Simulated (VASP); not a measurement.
# AsS5 (F-43m) in VASP: a series of runs, part 2 of 2

VASP 6.6.1. The steps go on from the part before.

## 3. Relaxation of cell and atoms, PBE

This run uses another cell than the first one, of 18.01 Å³/atom, 1.040 times its volume.

Input file INCAR:

```
SYSTEM = AsS5
  ALGO = Normal
  EDIFF = 1E-7
  EDIFFG = -0.01
  ENCUT = 500
  GGA = PE
  GGA_COMPAT = .False.
  IBRION = 2
  ISIF = 3
  ISMEAR = 0
  LASPH = .True.
  LCHARG = .False.
  LREAL = .False.
  LWAVE = .False.
  NELM = 120
  NELMIN = 4
  NSW = 100
  PREC = Accurate
  SIGMA = 0.1
```

Input file KPOINTS:

```
k-points
0
Gamma
  8 8 8
  0 0 0
```

Input file POSCAR:

```
AsS5
1.0
    0.0000000000      3.7805923992      3.7805923992
    3.7805923992      0.0000000000      3.7805923992
    3.7805923992      3.7805923992      0.0000000000
As S
1 5
Direct
    0.0000000000      0.0000000000      0.0000000000
    0.1715618033      0.6094793989      0.6094793989
    0.6094793989      0.1715618033      0.6094793989
    0.2500000000      0.2500000000      0.2500000000
    0.6094793989      0.6094793989      0.1715618033
    0.6094793989      0.6094793989      0.6094793989
```

Potentials or basis: VASP PAW PBE potentials, release 64 (As, S).

Run with:

```
$ cat potpaw_PBE.64/As/POTCAR potpaw_PBE.64/S/POTCAR > POTCAR
$ mpirun -np 1 vasp_std > vasp.out
```

Run time: 5.8 min. Hardware: 1 thread of Intel Xeon 6975P-C, shared host; peak memory 0.28 GiB.

Results (log left out):

```yaml
Free_energy: -18.2286 eV
Relaxed_volume: 17.34 Å³/atom
Relaxed_cell: a = 5.279 Å, b = 5.279 Å, c = 5.279 Å, α = 60.00°, β = 60.00°, γ = 60.00°
Space_group_after_relaxing_to_0.05_Å: F-43m (No. 216)
Energy_gained_by_relaxing: 8.5 meV/atom
Ionic_steps: 8
Pressure_after_relaxing: 0.0 GPa
```

Forces on the atoms (eV/Å):
```
As   0.000  0.000  0.000
S   -0.002  0.002  0.002
S    0.002 -0.002  0.002
S    0.000  0.000  0.000
S    0.002  0.002 -0.002
S   -0.002 -0.002 -0.002
```

The path:
```tsv
step	energy change (eV)	largest force (eV/Å)	pressure (GPa)	volume (Å³)
1	0.0000	0.3856	-0.48	108.07
2	-0.0256	0.2248	-0.69	107.23
3	-0.0476	0.0791	-0.82	105.09
4	-0.0477	0.0617	-0.83	105.25
5	-0.0487	0.0172	0.70	102.91
6	-0.0509	0.0187	-0.01	103.96
7	-0.0510	0.0110	-0.01	104.01
8	-0.0510	0.0027	0.00	104.05
```

Final structure:
```cif
data_structure
_symmetry_space_group_name_H-M 'P 1'
_symmetry_Int_Tables_number 1
_cell_length_a 5.2794
_cell_length_b 5.2794
_cell_length_c 5.2794
_cell_angle_alpha 60.000
_cell_angle_beta 60.000
_cell_angle_gamma 60.000
_cell_volume 104.05
loop_
_atom_site_label
_atom_site_type_symbol
_atom_site_fract_x
_atom_site_fract_y
_atom_site_fract_z
_atom_site_occupancy
As1 As 0.00000 0.00000 0.00000 1
S1 S 0.15742 0.61419 0.61419 1
S2 S 0.61419 0.15742 0.61419 1
S3 S 0.25000 0.25000 0.25000 1
S4 S 0.61419 0.61419 0.15742 1
S5 S 0.61419 0.61419 0.61419 1
```

Levels at points of the mesh, in eV from the Fermi level:
| k point | band 16 | band 17 | band 18 | band 19 | band 20 | band 21 |
| --- | --- | --- | --- | --- | --- | --- |
| (0.00, 0.00, 0.00) | 0.71 | 0.71 | 0.71 | 1.37 | 1.37 | 1.37 |
| (0.50, 0.00, 0.00) | -1.10 | -0.10 | -0.10 | 0.80 | 1.43 | 1.55 |
| (0.50, 0.50, 0.00) | -1.48 | -0.94 | -0.15 | -0.15 | 0.53 | 0.85 |

## 4. Relaxation of cell and atoms, PBE

Input file INCAR:

```
SYSTEM = AsS5
PREC = Accurate ; ENCUT = 500
EDIFF = 1E-7 ; ISMEAR = 0
SIGMA = 0.1 ; LREAL = .FALSE.
LASPH = .TRUE. ; NELM = 120
ALGO = Normal ; ISIF = 3
LWAVE = .FALSE. ; LCHARG = .FALSE.
GGA = PE ; IBRION = 2
NSW = 100 ; EDIFFG = -0.01
GGA_COMPAT = .FALSE. ; NELMIN = 4
```

Input file KPOINTS:

```
regular mesh
0
G
  10 10 10
  0 0 0
```

Input file POSCAR:

```
AsS5
1.0
    0.0000000000      3.7328305870      3.7328305870
    3.7328305870      0.0000000000      3.7328305870
    3.7328305870      3.7328305870      0.0000000000
As S
1 5
Direct
    0.0000000000      0.0000000000      0.0000000000
    0.1557281153      0.6147572949      0.6147572949
    0.6147572949      0.1557281153      0.6147572949
    0.2500000000      0.2500000000      0.2500000000
    0.6147572949      0.6147572949      0.1557281153
    0.6147572949      0.6147572949      0.6147572949
```

Potentials or basis: VASP PAW PBE potentials, release 64 (As, S).

Run with:

```
$ cat potpaw_PBE.64/As/POTCAR potpaw_PBE.64/S/POTCAR > POTCAR
$ mpirun -np 1 vasp_std > vasp.out
```

OUTCAR:

```text
SYSTEM = AsS5
   PREC = Accurate
   ENCUT = 500
   EDIFF = 1E-7
   ISMEAR = 0
   LREAL = .FALSE.
   LASPH = .TRUE.
   NELM = 120
   ISIF = 3
   GGA = PE
   IBRION = 2
   NSW = 100
   EDIFFG = -0.01
   NELMIN = 4

 ion  position               nearest neighbor table
   1  0.000  0.000  0.000-
   2  0.156  0.615  0.615-   3 2.42   5 2.42   6 2.42
   3  0.615  0.156  0.615-   2 2.42   5 2.42   6 2.42
   4  0.250  0.250  0.250-
   5  0.615  0.615  0.156-   2 2.42   3 2.42   6 2.42
   6  0.615  0.615  0.615-   2 2.42   3 2.42   5 2.42

  LATTYP: Found a face centered cubic cell.
 ALAT       =     7.4656611740

  Lattice vectors:

 A1 = (   0.0000000000,   3.7328305870,   3.7328305870)
 A2 = (   3.7328305870,   0.0000000000,   3.7328305870)
 A3 = (   3.7328305870,   3.7328305870,   0.0000000000)

Analysis of symmetry for initial positions (statically):
=====================================================================
 Subroutine PRICEL returns:
 Original cell was already a primitive cell.
[... 232 lines left out ...]
 cond. band min:       6.7548377701   @ k =   0.2000   0.2000   0.0000
 fundamental gap:      0.0009784603
 Fermi energy:         6.7547744483

 k-point     1 :       0.0000    0.0000    0.0000
  band No.  band energies     occupation
      1     -10.4947      2.00000
      2      -5.1943      2.00000
      3      -5.1943      2.00000
      4      -5.1943      2.00000
      5      -4.9036      2.00000
      6      -3.4203      2.00000
[... 565 lines left out ...]
     20       7.5379      0.00000
     21       7.9158      0.00000

 [... further k-points ...]

------------------------ aborting loop because EDIFF is reached ----------------------------------------

  FORCE on cell =-STRESS in cart. coord.  units (eV):
  Direction    XX          YY          ZZ          XY          YZ          ZX
  --------------------------------------------------------------------------------------
  -------------------------------------------------------------------------------------
  Total        0.0171042      0.0171042      0.0171042      0.0000000      0.0000000     -0.0000000
  in kB        0.2638103      0.2638103      0.2638103      0.0000000      0.0000000     -0.0000000
  external PRESSURE =       0.2638103 kB  Pullay stress =       0.0000000 kB

 VOLUME and BASIS-vectors are now :
 -----------------------------------------------------------------------------
  energy-cutoff  :      500.00
  volume of cell :      103.88
      direct lattice vectors                 reciprocal lattice vectors
     0.000000000  3.731045508  3.731045508    -0.134010695  0.134010695  0.134010695
     3.731045508  0.000000000  3.731045508     0.134010695 -0.134010695  0.134010695
     3.731045508  3.731045508 -0.000000000     0.134010695  0.134010695 -0.134010695

 POSITION                                       TOTAL-FORCE (eV/Angst)
 -----------------------------------------------------------------------------------
      0.00000      0.00000      0.00000         0.000000      0.000000      0.000000
      4.58700      2.87509      2.87509        -0.002334      0.002334      0.002334
      2.87509      4.58700      2.87509         0.002334     -0.002334      0.002334
      1.86552      1.86552      1.86552         0.000000      0.000000      0.000000
      2.87509      2.87509      4.58700         0.002334      0.002334     -0.002334
      4.58700      4.58700      4.58700        -0.002334     -0.002334     -0.002334
 -----------------------------------------------------------------------------------
    total drift:                                0.000000      0.000000      0.000000

  FREE ENERGIE OF THE ION-ELECTRON SYSTEM (eV)
  ---------------------------------------------------
  free  energy   TOTEN  =       -18.2267632877 eV

  energy  without entropy=      -18.2024810180  energy(sigma->0) =      -18.21462215

 reached required accuracy - stopping structural energy minimisation
```

Run time: 3.3 min. Hardware: 1 thread of Intel Xeon 6975P-C, shared host; peak memory 0.29 GiB.

Results:

| Item | Value |
| --- | --- |
| Free energy | -18.2268 eV |
| Relaxed volume | 17.31 Å³/atom |
| Relaxed cell | a = 5.276 Å, b = 5.276 Å, c = 5.276 Å, α = 60.00°, β = 60.00°, γ = 60.00° |
| Space group after relaxing (to 0.05 Å) | F-43m (No. 216) |
| Energy gained by relaxing | 0.0 meV/atom |
| Ionic steps | 2 |
| Pressure after relaxing | 0.0 GPa |
| Largest force after relaxing | 0.004 eV/Å |

Forces on the atoms (eV/Å):
```
As   0.000  0.000  0.000
S   -0.002  0.002  0.002
S    0.002 -0.002  0.002
S    0.000  0.000  0.000
S    0.002  0.002 -0.002
S   -0.002 -0.002 -0.002
```

Final structure:
```xyz
6
Lattice="0.0000 3.7310 3.7310 3.7310 0.0000 3.7310 3.7310 3.7310 0.0000" Properties=species:S:1:pos:R:3 pbc="T T T"
As    0.0000    0.0000    0.0000
S     4.5870    2.8751    2.8751
S     2.8751    4.5870    2.8751
S     1.8655    1.8655    1.8655
S     2.8751    2.8751    4.5870
S     4.5870    4.5870    4.5870
```

## 5. Overview

```csv
task,cell,k mesh,gap on the mesh (eV),pressure (GPa),relaxed volume (Å³/atom)
single point,"a = 5.277 Å, angles 60.0°, 6 atoms",10 × 10 × 10,none,-0.2,-
relaxation of cell and atoms,"relaxed from a = 5.347 Å, angles 60.0°, 6 atoms",8 × 8 × 8,none,0.0,17.34
relaxation of cell and atoms,"relaxed from a = 5.279 Å, angles 60.0°, 6 atoms",10 × 10 × 10,none,0.0,17.31
```

Alike in all rows: level PBE; potentials or basis VASP PAW PBE potentials, release 64 (As, S); no spin polarisation; cutoff (eV) 500; smearing gaussian 0.1 eV.

Absolute energies hang on the potentials; compare differences alone.
